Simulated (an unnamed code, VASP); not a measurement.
MoH8: VASP beside the unnamed code

```
H Mo
1.0
     3.42173    0.00000    0.00000
    -1.71087    2.96331    0.00000
     0.00000    0.00000    6.71637
H Mo
8 1
Cartesian
  0.0000 0.0000 1.9662
  0.0000 0.0000 4.7501
  1.7109 0.0000 5.3087
  -0.8554 1.4817 5.3087
  0.8554 1.4817 5.3087
  1.7109 0.0000 1.4077
  -0.8554 1.4817 1.4077
  0.8554 1.4817 1.4077
  0.0000 0.0000 3.3582
```

Alike in both runs: task relaxation of cell and atoms; functional PBE; k mesh 6 × 6 × 4; occupations gaussian, width 0.1 eV; no spin polarisation.

```csv
,VASP,unnamed code
version,VASP 6.6.1,unnamed code
potentials or method,"VASP PAW PBE potentials, release 64 (H_h, Mo_sv), cutoff 910 eV","scalar-relativistic, plane waves, PAW"
valence electrons in the cell,22,22
```

|  | VASP | unnamed code | unnamed code less VASP |
| --- | --- | --- | --- |
| relaxed volume (Å³/atom) | 6.05 | 6.73 | +0.675 |
| relaxed cell length with the largest relative difference (Å) | 5.399 | 5.983 | +0.5842 |

One of these differences is far larger than is usual between the two programs; its cause wasn't traced.

Noted on VASP's run: the volume moved by over 15 %.

Cost of the runs:

|  | VASP | unnamed code |
| --- | --- | --- |
| wall time | not given | 45 s |
| run on | 1 core | 1 thread |
| processor | Intel Xeon 6975P-C (Granite Rapids) | Arm Neoverse N1 |
| launch command | `mpirun -np 1 vasp_std > vasp.out` | `dft run input.yaml --threads 1 --pin off --max-ram 2048MiB --backend cpu --events-out ev --progress --plain --runs-dir out` |

Each run was timed once on a host shared with other jobs, which can slow it. The unnamed code's time covers its whole relaxation, of 14 steps. The unnamed code was a development build. These times show the scale of the cost.
